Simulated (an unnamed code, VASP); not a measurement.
TePb in VASP and in the unnamed code

Contents of INCAR:

```
SYSTEM = TePb
PREC = Accurate
ENCUT = 520
EDIFF = 1E-7
ISMEAR = -1
SIGMA = 0.02
LREAL = .FALSE.
LASPH = .TRUE.
NELM = 100
ALGO = Normal
ISIF = 2
LWAVE = .FALSE.
LCHARG = .FALSE.
GGA = PE
NBANDS = 17
```

KPOINTS

```
regular mesh
0
G
  8 8 8
  0 0 0
```

POSCAR

```
TePb
1.0
   -0.1773799080      3.2211704148      3.2211704148
    3.2211704148     -0.1773799080      3.2211704148
    3.2211704148      3.2211704148     -0.1773799080
Pb Te
1 1
Direct
    0.0000000000      0.0000000000      0.0000000000
    0.5000000000      0.5000000000      0.5000000000
```

Input for the unnamed code:

```yaml
crystal:
  lattice:
    - [-0.177379908, 3.2211704148, 3.2211704148]
    - [3.2211704148, -0.177379908, 3.2211704148]
    - [3.2211704148, 3.2211704148, -0.177379908]
  atoms:
    - { symbol: Pb, position: [0.0, 0.0, 0.0] }
    - { symbol: Te, position: [0.5, 0.5, 0.5] }
kpoints:
  mp_grid: { grid: [8, 8, 8] }
  band_path:
    path:
      - [0.0, 0.0, 0.0]
      - [0.5, 0.0, 0.5]
      - [0.625, 0.25, 0.625]
      - [0.375, 0.375, 0.75]
      - [0.5, 0.5, 0.5]
      - [0.5, 0.25, 0.75]
      - [0.0, 0.0, 0.5]
    npoints: 1
hamiltonian:
  xc: pbe
scf:
  occupations: { method: fermi_dirac, width: 0.02 }
  n_extra_bands: 4
output:
  forces: true
  stress: true
  eigenvalues: true
```

Change from the starting cell: epitaxial_111 strain +4.0%.

Alike in both runs: task single point; functional PBE; k mesh 8 × 8 × 8; occupations fermi-dirac, width 0.02 eV; no spin polarisation.

|  | VASP | unnamed code |
| --- | --- | --- |
| version | VASP 6.6.1 | unnamed code |
| potentials or method | VASP PAW PBE potentials, release 64 (Pb_d, Te) | plane waves, PAW |
| plane-wave cutoff (eV) | 520 | 420 |
| valence electrons in the cell | 20 | 30 |

```csv
,VASP,unnamed code,unnamed code less VASP
pressure (GPa),-0.9,-0.8,+0.04
"traceless stress, the component that is largest in VASP (GPa)",0.69,0.69,0.000
```

VASP's potentials hold 20 valence electrons a cell and the unnamed code's 30, so a difference there can come from the potentials and not from the codes.

Neither program's run includes spin-orbit coupling.

How long it took:

|  | VASP | unnamed code |
| --- | --- | --- |
| wall time | not given | 2 s |
| run on | 1 core | 2 threads |
| processor | AMD EPYC 7R13 (Zen 3) | AMD EPYC 7R13 (Zen 3) |
| launch command | `mpirun -np 1 vasp_std > vasp.out` | `dft run input.yaml --threads 2 --pin off --max-ram 18432MiB --backend cpu --events-out ev --progress --plain --runs-dir out` |

Each run was timed once on a shared host, so it is rough. A time includes anything else that the run computed. The unnamed code was a development build. These times show the scale of the cost.
